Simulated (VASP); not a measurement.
Here is a VASP 6.6.1 calculation.

File INCAR:

```
SYSTEM = CO2
ALGO = Normal
EDIFF = 1E-6
ENCUT = 600
GGA = PS
GGA_COMPAT = .False.
ISIF = 2
ISMEAR = 0
LASPH = .True.
LCHARG = .True.
LELF = .True.
LREAL = .False.
LVHAR = .True.
LWAVE = .False.
NBANDS = 25
NELM = 120
PREC = Accurate
SIGMA = 0.01
```

Contents of KPOINTS:

```
k-points
0
Gamma
  4 4 3
  0 0 0
```

File POSCAR:

```
CO2
1.0
    4.5904612398      0.0000000000      0.0000000000
    0.0000000000      4.5904612398      0.0000000000
    0.0000000000      0.0000000000      4.7697060757
C O
2 4
Direct
    0.0000000000      0.0000000000      0.0000000000
    0.5000000000      0.5000000000      0.5000000000
    0.1797650526      0.1797650526      0.0000000000
    0.3202349474      0.6797650526      0.5000000000
    0.8202349474      0.8202349474      0.0000000000
    0.6797650526      0.3202349474      0.5000000000
```

Potentials or basis: VASP PAW PBE potentials, release 64 (C, O).

Run with:

```sh
$ cat potpaw_PBE.64/C/POTCAR potpaw_PBE.64/O/POTCAR > POTCAR
$ mpirun -np 1 vasp_std > vasp.out
```

Task: What does it give for the pressure?

Result: 1.3 GPa.

Task: Estimate the band gap on the k mesh.

Result: 6.57 eV (least direct gap 6.79 eV).

Stress tensor (GPa, compression positive):
```
 2.19  0.00  0.00
 0.00  2.19  0.00
 0.00  0.00 -0.40
```

Caveat: the k points lie up to 0.44 Å⁻¹ apart; this functional lacks dispersion, which holds the molecules together, so the pressure and a relaxed volume are unreliable; the PAW data sets were made with another functional, which shifts forces and pressure a little. A k mesh can miss the band edges.

Timing: the PBEsol single point behind this (6 atoms in its input) took 44 s of wall time on one MPI rank of Intel Xeon 8481C. The host was shared, so the time is rough.
